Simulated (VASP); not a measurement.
Wanted: the native input for a VASP 6.6.1 run.

- Task: single point
- Functional: PBE
- Dispersion: D3(BJ)
- Potentials or basis: VASP PAW PBE potentials, release 64 (W_sv)
- Cutoff: 520 eV
- k mesh: 3 × 3 × 1
- Occupations: gaussian, width 0.1 eV
- Spin: no spin polarisation
- Dipole correction: yes
- Further INCAR settings: LREAL = Auto; ALGO = Normal; EDIFF = 1e-06; NBANDS = 156

The structure of W lies in POSCAR:

```
W
1.0
    6.3187499463      0.0000000000      0.0000000000
    0.0000000000      6.3187499463      0.0000000000
    0.0000000000      0.0000000000     27.5314499463
W
20
Direct
    0.2500000000      0.7500000000      0.2905767773
    0.2500000000      0.2500000000      0.2905767773
    0.7500000000      0.7500000000      0.2905767773
    0.7500000000      0.2500000000      0.2905767773
    0.5000000000      0.5000000000      0.3479543397
    0.5000000000      0.0000000000      0.3479543397
    0.0000000000      0.5000000000      0.3479543397
    0.0000000000      0.0000000000      0.3479543397
    0.7505300382      0.2502230287      0.4053200629
    0.7506302644      0.7498899925      0.4054641874
    0.2489193220      0.2501805500      0.4048921349
    0.2487185730      0.7485609214      0.4053526095
    0.0002936262     -0.0007402591      0.4618236724
   -0.0009660927      0.4999061896      0.4634658473
    0.4998942316      0.0012078532      0.4633983399
    0.5000491071      0.5012122772      0.4625363311
    0.2436524025      0.7499273279      0.5192606880
    0.2494052598      0.2515606742      0.5175724788
    0.7583416963      0.7562440245      0.5198258261
    0.7517901961      0.2430687170      0.5190156198
```

These files were run (other wordings do the same):

INCAR

```
ALGO = Normal
DIPOL = 0.5 0.5 0.405
EDIFF = 1E-6
ENCUT = 520
GGA = PE
IDIPOL = 3
ISIF = 2
ISMEAR = 0
IVDW = 12
LASPH = True
LCHARG = False
LDIPOL = True
LREAL = Auto
LWAVE = False
NBANDS = 156
NELM = 80
PREC = Accurate
SIGMA = 0.1
```

KPOINTS

```
k-points
0
Gamma
  3 3 1
```

Potentials or basis: VASP PAW PBE potentials, release 64 (W_sv).

Command:

```sh
$ cat potpaw_PBE.64/W_sv/POTCAR > POTCAR
$ mpirun -np 1 vasp_std > vasp.out
```

It gave:

| Property | Result |
| --- | --- |
| Largest force | 1.553 eV/Å |
| Band gap on the k mesh | zero (bands 140 and 141 overlap by 0.21 eV) |
| Dispersion energy per atom | -0.469 eV |

Caveat: spin-orbit coupling is left out, which moves the levels of the heavy elements.

It took 32 min on 1 thread of AMD EPYC 9R45 96-Core Processor (Zen 5), with other jobs on the host, peak memory 1.2 GiB.
